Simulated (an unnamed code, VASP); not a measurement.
One calculation of ZrO2, two programs

Contents of INCAR:

```
SYSTEM = ZrO2
ALGO = Normal
EDIFF = 1E-6
ENCUT = 600
GGA = PS
GGA_COMPAT = .FALSE.
ISIF = 2
ISMEAR = 0
LASPH = .TRUE.
LCHARG = .FALSE.
LREAL = .FALSE.
LWAVE = .FALSE.
NBANDS = 19
NELM = 120
PREC = Accurate
SIGMA = 0.05
```

KPOINTS

```
k-points
0
G
  8 8 8
  0 0 0
```

The input POSCAR:

```
ZrO2
1.0
    0.0000000000      2.5321097287      2.5321097287
    2.5321097287      0.0000000000      2.5321097287
    2.5321097287      2.5321097287      0.0000000000
Zr O
1 2
Direct
    0.0000000000      0.0000000000      0.0000000000
    0.2251195617      0.2251195617      0.2748804383
    0.7748804383      0.7748804383      0.7251195617
```

Input for the unnamed code:

```yaml
crystal:
  lattice:
    - [0.0, 2.5321097287, 2.5321097287]
    - [2.5321097287, 0.0, 2.5321097287]
    - [2.5321097287, 2.5321097287, 0.0]
  atoms:
    - { symbol: Zr, position: [0.0, 0.0, 0.0] }
    - { symbol: O, position: [0.2251195617, 0.2251195617, 0.2748804383] }
    - { symbol: O, position: [0.7748804383, 0.7748804383, 0.7251195617] }
basis:
  ecutwfc: 520.0
kpoints:
  mp_grid: { grid: [8, 8, 8] }
hamiltonian:
  xc: pbesol
  pseudopotentials: { kind: paw, paw: { folder: soft_1 } }
scf:
  occupations: { method: gaussian, width: 0.05 }
output:
  forces: true
  stress: true
  eigenvalues: true
```

Change from the starting cell: mode 4 frozen in at +0.000 Å and mode 9 at -0.126 Å (largest displacements).

Alike in both runs: task single point; functional PBEsol; k mesh 8 × 8 × 8; occupations gaussian, width 0.05 eV; no spin polarisation.

|  | VASP | unnamed code |
| --- | --- | --- |
| version | VASP 6.6.1 | unnamed code |
| potentials or method | VASP PAW PBE potentials, release 64 (Zr_sv, O), cutoff 600 eV | scalar-relativistic, plane waves, PAW |
| valence electrons in the cell | 24 | 24 |

|  | VASP | unnamed code | unnamed code less VASP |
| --- | --- | --- | --- |
| gap on the k mesh at the Fermi level (eV) | 3.13 | 3.14 | +0.008 |
| least direct gap on the mesh (eV) | 3.41 | 3.41 | +0.005 |
| pressure (GPa) | 3.8 | 3.6 | -0.25 |
| traceless stress, the component that is largest in VASP (GPa) | 9.57 | 9.32 | -0.251 |
| rms of the force components (eV/Å) | 1.202 | 1.195 | -0.0067 |

VASP's potentials were made for PBE, not for PBEsol, and the unnamed code warns of the same on its side. Atom by atom the forces differ by 0.007 eV/Å (rms over components).

How long it took:

- unnamed code: 6.3 s of wall time on 1 thread of an Arm Neoverse N1, started by `dft run input.yaml --threads 1 --pin off --max-ram 2048MiB --backend cpu --events-out ev --progress --plain --runs-dir out`.

Each run was timed once on a shared host, so it is rough. A time includes anything else that the run computed. The unnamed code was a development build. These times show the scale of the cost.
